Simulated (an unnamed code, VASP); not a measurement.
Two plane-wave programs on HgPd

```
Hg Pd
1.0
     2.97904    0.00000    0.00000
     0.00000    2.97904    0.00000
     0.00000    0.00000    3.70336
Hg Pd
1 1
Direct
  0.00000 0.00000 0.00000
  0.50000 0.50000 0.50000
```

Alike in both runs: task relaxation of cell and atoms; functional LDA; k mesh 14 × 14 × 12; occupations fermi-dirac, width 0.15 eV; no spin polarisation.

|  | VASP | unnamed code |
| --- | --- | --- |
| version | VASP 6.6.1 | unnamed code |
| potentials or method | VASP PAW LDA potentials, release 64 (Hg, Pd) | scalar-relativistic, plane waves, PAW |
| plane-wave cutoff (eV) | 600 | 420 |
| valence electrons in the cell | 22 | 38 |

```csv
,VASP,unnamed code,unnamed code less VASP
"gap on the k mesh at the Fermi level, each at its own relaxed structure (eV)",none,none,-
relaxed volume (Å³/atom),16.63,16.45,-0.179
relaxed length of the cell vector where the two differ most in proportion (Å),3.696,3.675,-0.0201
```

LDA's correlation is that of Perdew and Zunger in VASP and of Perdew and Wang (1992) in the unnamed code. A gap of «none» marks a metal or a gap that the smearing closes. VASP's potentials hold 22 valence electrons a cell and the unnamed code's 38, so a difference there can come from the potentials and not from the codes.

Spin-orbit coupling is off throughout.

Time and hardware:

- unnamed code: 37 s of wall time on 1 thread of an Arm Neoverse V2, started by `dft run input.yaml --threads 1 --pin off --max-ram 3072MiB --backend cpu --events-out ev --progress --plain --runs-dir out`.

Each time is that of a single run on a shared host, so it is rough. The unnamed code's time covers its whole relaxation, of 5 steps. The unnamed code was a development build.
